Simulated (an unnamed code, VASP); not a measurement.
## Zr3S2: VASP beside the unnamed code

```
Zr S
1.0
     2.89521    1.67155    3.48037
    -2.89521    1.67155    3.48037
     0.00000   -3.34310    3.48037
Zr S
3 2
Direct
  0.16211 0.83789 0.50000
  0.50000 0.16211 0.83789
  0.83789 0.50000 0.16211
  0.31562 0.31562 0.31562
  0.66522 0.66522 0.66522
```

Alike in both runs: task single point; functional PBE; k mesh 12 × 12 × 12; occupations gaussian, width 0.15 eV; no spin polarisation.

|  | VASP | unnamed code |
| --- | --- | --- |
| version | VASP 6.6.1 | unnamed code |
| potentials or method | VASP PAW PBE potentials, release 64 (Zr_sv, S) | scalar-relativistic, plane waves, PAW |
| plane-wave cutoff (eV) | 520 | 420 |
| valence electrons in the cell | 48 | 48 |

```csv
,VASP,unnamed code,unnamed code less VASP
gap on the k mesh at the Fermi level (eV),none,none,-
pressure (GPa),1.3,1.3,-0.02
"traceless stress, the component that is largest in VASP (GPa)",-0.12,-0.15,-0.034
rms of the force components (eV/Å),0.738,0.736,-0.0024
```

Atom by atom the forces differ by 0.003 eV/Å (rms over components). A gap of «none» marks a metal or a gap that the smearing closes.

Time and hardware:

- unnamed code: 36 s of wall time on 2 threads of an Arm Neoverse V1, started by `dft run input.yaml --threads 2 --pin off --max-ram 5120MiB --backend cpu --events-out ev --progress --plain --runs-dir out`.

Each run was timed once on a host shared with other jobs, which can slow it. A time includes anything else that the run computed. The unnamed code was a development build.
